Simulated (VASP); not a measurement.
# PbSe (Immm) in VASP: further runs

The runs below take PbSe through single point, with PBE+D3(BJ).

Everything below comes from runs of VASP 6.6.1. Logs are shortened: lines on timing, memory, paths and dates and some standing lists are left out, and cuts for length are marked.

## 1. The cell of the first run

The structure is orthorhombic, space group Immm (No. 71). Conventional cell: a = 4.218 Å, b = 5.172 Å, c = 6.134 Å, α = 90.00°, β = 90.00°, γ = 90.00°. Pb (site symmetry mmm) has 6 Se at 3.07 to 3.34 Å within 4.0 Å. Within 4.0 Å of Se (site symmetry mmm) lie 6 Pb at 3.07 to 3.34 Å.

## 2. Single point, PBE+D3(BJ)

INCAR reads:

```
SYSTEM = PbSe
PREC = Accurate
ENCUT = 520
EDIFF = 1E-6
ISMEAR = 0
SIGMA = 0.03
LREAL = .False.
LASPH = .True.
NELM = 60
ALGO = Normal
ISIF = 2
LWAVE = .False.
LCHARG = .False.
GGA = PE
IVDW = 12
NBANDS = 17
```

KPOINTS reads:

```
regular mesh
0
Gamma
  10 10 10
  0 0 0
```

POSCAR reads:

```
PbSe
1.0
   -0.3373796071      3.3201220427      3.0670873374
    3.3201220427     -0.3373796071      3.0670873374
    2.9827424356      2.9827424356      0.0000000000
Pb Se
1 1
Direct
    0.0000000000      0.0000000000      0.0000000000
    0.5000000000      0.5000000000      0.5000000000
```

Potentials or basis: VASP PAW PBE potentials, release 64 (Pb_d, Se).

On the command line:

```bash
cat potpaw_PBE.64/Pb_d/POTCAR potpaw_PBE.64/Se/POTCAR > POTCAR
mpirun -np 1 vasp_std > vasp.out
```

OUTCAR:

```text
SYSTEM = PbSe
   PREC = Accurate
   ENCUT = 520
   EDIFF = 1E-6
   ISMEAR = 0
   LREAL = .False.
   LASPH = .True.
   NELM = 60
   ISIF = 2
   GGA = PE
   IVDW = 12
 IVDW          = 12

 ion  position               nearest neighbor table
   1  0.000  0.000  0.000-   2 3.07   2 3.07   2 3.34   2 3.34   2 3.34   2 3.34
   2  0.500  0.500  0.500-   1 3.07   1 3.07   1 3.34   1 3.34   1 3.34   1 3.34

  LATTYP: Found a body centered orthorhombic cell.
 ALAT       =     4.2182348055
 B/A-ratio  =     1.2262210797
 C/A-ratio  =     1.4542041773

  Lattice vectors:

 A1 = (   0.3373796071,  -3.3201220427,  -3.0670873374)
 A2 = (  -0.3373796071,   3.3201220427,  -3.0670873374)
 A3 = (   3.3201220427,  -0.3373796071,   3.0670873374)

Analysis of symmetry for initial positions (statically):
=====================================================================
 Subroutine PRICEL returns:
 Original cell was already a primitive cell.

 Routine SETGRP: Setting up the symmetry group for a
 body centered orthorhombic supercell.

 Subroutine GETGRP returns: Found  8 space group operations
 (whereof  8 operations were pure point group operations)
 out of a pool of  8 trial point group operations.

The static configuration has the point symmetry D_2h.

Analysis of symmetry for dynamics (positions and initial velocities):
=====================================================================
 Subroutine PRICEL returns:
 Original cell was already a primitive cell.

 Routine SETGRP: Setting up the symmetry group for a
 body centered orthorhombic supercell.

 Subroutine GETGRP returns: Found  8 space group operations
 (whereof  8 operations were pure point group operations)
 out of a pool of  8 trial point group operations.

The dynamic configuration has the point symmetry D_2h.

 Subroutine INISYM returns: Found  8 space group operations
 (whereof  8 operations are pure point group operations),
 and found     1 'primitive' translations

----------------------------------------------------------------------------------------

                                     Primitive cell

  volume of cell :      66.9201

  direct lattice vectors                    reciprocal lattice vectors
    -0.337379607  3.320122043  3.067087337    -0.136705338  0.136705338  0.163021116
     3.320122043 -0.337379607  3.067087337     0.136705338 -0.136705338  0.163021116
     2.982742436  2.982742436  0.000000000     0.167630967  0.167630967 -0.163021116

  length of vectors
     4.532555583  4.532555583  4.218234805     0.252888480  0.252888480  0.287708475

  position of ions in fractional coordinates (direct lattice)
     0.000000000  0.000000000  0.000000000
     0.500000000  0.500000000  0.500000000

  ion indices of the primitive-cell ions
   primitive index   ion index
                 1           1
                 2           2

----------------------------------------------------------------------------------------

 KPOINTS: regular mesh

Automatic generation of k-mesh.
 Grid dimensions read from file:
 generate k-points for:   10   10   10

 Generating k-lattice:

  Cartesian coordinates                     Fractional coordinates (reciprocal lattice)
    -0.013670534  0.013670534  0.016302112     0.100000000  0.000000000  0.000000000
     0.013670534 -0.013670534  0.016302112     0.000000000  0.100000000  0.000000000
     0.016763097  0.016763097 -0.016302112     0.000000000  0.000000000  0.100000000

  Length of vectors
     0.025288848  0.025288848  0.028770848

  Shift w.r.t. Gamma in fractional coordinates (k-lattice)
     0.000000000  0.000000000  0.000000000

 Subroutine IBZKPT returns following result:
 ===========================================

 Found    171 irreducible k-points:

 Following reciprocal coordinates:
            Coordinates               Weight
  0.000000  0.000000  0.000000      1.000000
  0.100000  0.000000  0.000000      4.000000
  0.200000  0.000000  0.000000      4.000000
  0.300000  0.000000  0.000000      4.000000
  0.400000  0.000000  0.000000      4.000000
  0.500000  0.000000  0.000000      2.000000
[... 16 lines left out ...]
  0.300000  0.300000  0.000000      2.000000
  0.400000  0.300000  0.000000      4.000000
 [... further k-points ...]
   k-points           NKPTS =    171   k-points in BZ     NKDIM =    171   number of bands    NBANDS=     17
   number of dos      NEDOS =    301   number of ions     NIONS =      2
   total plane-waves  NPLWV =  41472
   dimension x,y,z NGX =    36 NGY =   36 NGZ =   32
   dimension x,y,z NGXF=    72 NGYF=   72 NGZF=   64
   ions per type =               1   1
   NGX,Y,Z   is equivalent  to a cutoff of  13.20, 13.20, 12.61 a.u.
   NGXF,Y,Z  is equivalent  to a cutoff of  26.41, 26.41, 25.22 a.u.
 SYSTEM =  PbSe
   PREC   = accura    normal or accurate (medium, high low for compatibility)
   ISTART =      0    job   : 0-new  1-cont  2-samecut
   ICHARG =      2    charge: 1-file 2-atom 10-const
   ISPIN  =      1    spin polarized calculation?
   LNONCOLLINEAR =      F non collinear calculations
   LSORBIT =      F    spin-orbit coupling
   LASPH  =      T    aspherical Exc in radial PAW
   ENCUT  =  520.0 eV  38.22 Ry    6.18 a.u.   8.43  8.43  7.84*2*pi/ulx,y,z
   NELM   =     60;   NELMIN=  2; NELMDL= -5     # of ELM steps
   EDIFF  = 0.1E-05   stopping-criterion for ELM
   LREAL  =      F    real-space projection
   EDIFFG = 0.1E-04   stopping-criterion for IOM
   NSW    =      0    number of steps for IOM
   IBRION =     -1    ionic relax: 0-MD 1-quasi-New 2-CG
   NFREE  =      0    steps in history (QN), initial steepest desc. (CG)
   ISIF   =      2    stress and relaxation
   ISYM   =      2    0-nonsym 1-usesym 2-fastsym
   POTIM  = 0.5000    time-step for ionic-motion
   TEBEG  =    0.0;   TEEND  =   0.0 temperature during run
   PSTRESS=    0.0 pullay stress
   NELECT =      20.0000    total number of electrons
   NUPDOWN=      -1.0000    fix difference up-down
   EMIN   =  10.00;   EMAX   =-10.00  energy-range for DOS
   EFERMI =   0.00;   METHOD = LEGACY
   ISMEAR =     0;   SIGMA  =   0.03  broadening in eV -4-tet -1-fermi 0-gaus
   EFERMI_NEDOS =   21; number of points for ismear=-14 and -15
   IALGO  =     38    algorithm
   IMIX   =      4    mixing-type and parameters
     AMIX     =   0.40;   BMIX     =  1.00
     AMIX_MAG =   1.60;   BMIX_MAG =  1.00
  volume/ion in A,a.u.               =      33.46       225.80
  Fermi-wavevector in a.u.,A,eV,Ry     =   1.094543  2.068386 16.300101  1.198024
  Thomas-Fermi vector in A             =   2.230849
   LORBIT       =      0    0 simple, 1 ext, 2 COOP (PROOUT), +10 PAW based schemes
   GGA     = PE    functional components
   LHFCALC =     F    Hartree Fock is set to
   AEXX    =    0.0000 exact exchange contribution
   IVDW    =    12    specifies the selected vdW correction
   LEPSILON=     F    determine dielectric tensor
   LRPA    =     F    only Hartree local field effects (RPA)
 non-spin polarized calculation
 Gauss-broadening in eV      SIGMA  =   0.03
  energy-cutoff  :      520.00
  volume of cell :       66.92
 maximum number of plane-waves:      1819
 NGX is ok and might be reduce to    36

 number of electron      20.0000001 magnetization

 Free energy of the ion-electron system (eV)
  ---------------------------------------------------
  ext. energy  EPLUGINS =         0.00000000
  ---------------------------------------------------
  free energy    TOTEN  =        -7.91880371 eV

  energy without entropy =       -7.91880350  energy(sigma->0) =       -7.91880360

 E-fermi :   3.3622     XC(G=0):  -8.8495

 val. band max:        3.2900163300   @ k =   0.0000   0.0000   0.5000
 cond. band min:       3.4344257243   @ k =   0.5000   0.0000   0.0000
 fundamental gap:      0.1444093943
 Fermi energy:         3.3622433211

 k-point     1 :       0.0000    0.0000    0.0000
  band No.  band energies     occupation
      1     -13.4673      2.00000
      2     -13.4316      2.00000
      3     -13.4085      2.00000
      4     -13.3837      2.00000
      5     -13.3655      2.00000
      6      -9.0800      2.00000
[... 9 lines left out ...]
     16      10.9123      0.00000
     17      11.2893      0.00000

 k-point     2 :       0.1000    0.0000    0.0000
  band No.  band energies     occupation
      1     -13.4674      2.00000
      2     -13.4314      2.00000
      3     -13.4076      2.00000
      4     -13.3824      2.00000
      5     -13.3664      2.00000
      6      -9.0288      2.00000
[... 9 lines left out ...]
     16      11.1388      0.00000
     17      11.4820      0.00000

 k-point     3 :       0.2000    0.0000    0.0000
  band No.  band energies     occupation
      1     -13.4678      2.00000
      2     -13.4310      2.00000
      3     -13.4049      2.00000
      4     -13.3792      2.00000
      5     -13.3685      2.00000
      6      -8.8845      2.00000
[... 9 lines left out ...]
     16      12.0030      0.00000
     17      12.2149      0.00000

 k-point     4 :       0.3000    0.0000    0.0000
  band No.  band energies     occupation
      1     -13.4683      2.00000
      2     -13.4311      2.00000
      3     -13.4011      2.00000
      4     -13.3768      2.00000
      5     -13.3694      2.00000
      6      -8.6806      2.00000
[... 9 lines left out ...]
     16      12.7974      0.00000
     17      12.9774      0.00000

 k-point     5 :       0.4000    0.0000    0.0000
  band No.  band energies     occupation
      1     -13.4687      2.00000
      2     -13.4315      2.00000
      3     -13.3976      2.00000
      4     -13.3774      2.00000
      5     -13.3676      2.00000
      6      -8.4858      2.00000
[... 9 lines left out ...]
     16      12.9423      0.00000
     17      13.8111      0.00000

 k-point     6 :       0.5000    0.0000    0.0000
  band No.  band energies     occupation
      1     -13.4689      2.00000
      2     -13.4317      2.00000
      3     -13.3962      2.00000
      4     -13.3781      2.00000
      5     -13.3665      2.00000
      6      -8.4014      2.00000
[... 9 lines left out ...]
     16      13.8491      0.00000
     17      14.1024      0.00000

 k-point     7 :       0.1000    0.1000    0.0000
  band No.  band energies     occupation
      1     -13.4675      2.00000
      2     -13.4305      2.00000
      3     -13.4069      2.00000
      4     -13.3808      2.00000
      5     -13.3670      2.00000
      6      -8.9937      2.00000
[... 9 lines left out ...]
     16      10.8466      0.00000
     17      11.8745      0.00000

 k-point     8 :       0.2000    0.1000    0.0000
  band No.  band energies     occupation
      1     -13.4680      2.00000
      2     -13.4295      2.00000
      3     -13.4044      2.00000
      4     -13.3774      2.00000
      5     -13.3697      2.00000
      6      -8.8639      2.00000
[... 9 lines left out ...]
     16      11.5644      0.00000
     17      12.4422      0.00000
[... 203 lines left out ...]
      1     -13.4720      2.00000
      2     -13.4268      2.00000
      3     -13.3948      2.00000
      4     -13.3923      2.00000
      5     -13.3630      2.00000
      6      -8.2813      2.00000
[... 9 lines left out ...]
     16      14.4300      0.00000
     17      14.4548      0.00000

 k-point    20 :      -0.4000    0.2000    0.0000
  band No.  band energies     occupation
      1     -13.4719      2.00000
      2     -13.4276      2.00000
      3     -13.3959      2.00000
      4     -13.3908      2.00000
      5     -13.3648      2.00000
      6      -8.3153      2.00000
[... 9 lines left out ...]
     16      13.4272      0.00000
     17      13.9246      0.00000

 k-point    21 :      -0.3000    0.2000    0.0000
  band No.  band energies     occupation
      1     -13.4710      2.00000
      2     -13.4287      2.00000
      3     -13.3989      2.00000
      4     -13.3856      2.00000
      5     -13.3689      2.00000
      6      -8.4674      2.00000
[... 9 lines left out ...]
     16      12.5626      0.00000
     17      13.1653      0.00000

 k-point    22 :      -0.2000    0.2000    0.0000
  band No.  band energies     occupation
      1     -13.4696      2.00000
      2     -13.4300      2.00000
      3     -13.4021      2.00000
      4     -13.3784      2.00000
      5     -13.3739      2.00000
      6      -8.6563      2.00000
[... 9 lines left out ...]
     16      12.0180      0.00000
     17      12.4705      0.00000

 k-point    23 :       0.3000    0.3000    0.0000
  band No.  band energies     occupation
      1     -13.4720      2.00000
      2     -13.4236      2.00000
      3     -13.3968      2.00000
      4     -13.3935      2.00000
      5     -13.3631      2.00000
      6      -8.4211      2.00000
[... 9 lines left out ...]
     16      13.1989      0.00000
     17      13.2731      0.00000

 k-point    24 :       0.4000    0.3000    0.0000
  band No.  band energies     occupation
      1     -13.4739      2.00000
      2     -13.4226      2.00000
      3     -13.4027      2.00000
      4     -13.3941      2.00000
      5     -13.3590      2.00000
      6      -8.2632      2.00000
[... 9 lines left out ...]
     16      13.8062      0.00000
     17      14.4453      0.00000

 [... further k-points ...]

------------------------ aborting loop because EDIFF is reached ----------------------------------------

 Edisp (eV)   -0.67887

 E8    (eV) :    -0.3189

  FORCE on cell =-STRESS in cart. coord.  units (eV):
  Direction    XX          YY          ZZ          XY          YZ          ZX
  --------------------------------------------------------------------------------------
  -------------------------------------------------------------------------------------
  Total      -2.67106    -2.67106    -0.82753     1.31135     0.00000     0.00000
  in kB     -63.94952   -63.94952   -19.81242    31.39599     0.00000     0.00000
  external pressure =      -49.24 kB  Pullay stress =        0.00 kB

 VOLUME and BASIS-vectors are now :
 -----------------------------------------------------------------------------
  energy-cutoff  :      520.00
  volume of cell :       66.92
      direct lattice vectors                 reciprocal lattice vectors
    -0.337379607  3.320122043  3.067087337    -0.136705338  0.136705338  0.163021116
     3.320122043 -0.337379607  3.067087337     0.136705338 -0.136705338  0.163021116
     2.982742436  2.982742436  0.000000000     0.167630967  0.167630967 -0.163021116

 POSITION                                       TOTAL-FORCE (eV/Angst)
 -----------------------------------------------------------------------------------
      0.00000      0.00000      0.00000         0.000000     -0.000000      0.000000
      2.98274      2.98274      3.06709         0.000000      0.000000     -0.000000
 -----------------------------------------------------------------------------------
    total drift:                                0.000000      0.000000      0.000000

  FREE ENERGIE OF THE ION-ELECTRON SYSTEM (eV)
  ---------------------------------------------------
  free  energy   TOTEN  =        -8.5976784293 eV

  energy  without entropy=       -8.5976782218  energy(sigma->0) =       -8.59767833
```

Run time: 75 s. Hardware: 1 thread of Intel Xeon 6975P-C (Granite Rapids), shared host; peak memory 0.35 GiB.

Results:

| Quantity | Value |
| --- | --- |
| Free energy | -8.5977 eV |
| Pressure | -4.9 GPa |
| Band gap on the k mesh | zero (bands 10 and 11 overlap by 0.14 eV) |
| Dispersion energy per atom | -0.339 eV |

Caveat: the cell stands under tension; semilocal functionals underestimate gaps, and a narrow one can read as zero; spin-orbit coupling is left out, which moves the levels of the heavy elements.

[end of part 1 of 2]

The gap in the log of VASP goes by the Fermi energy; the results here count the filled bands.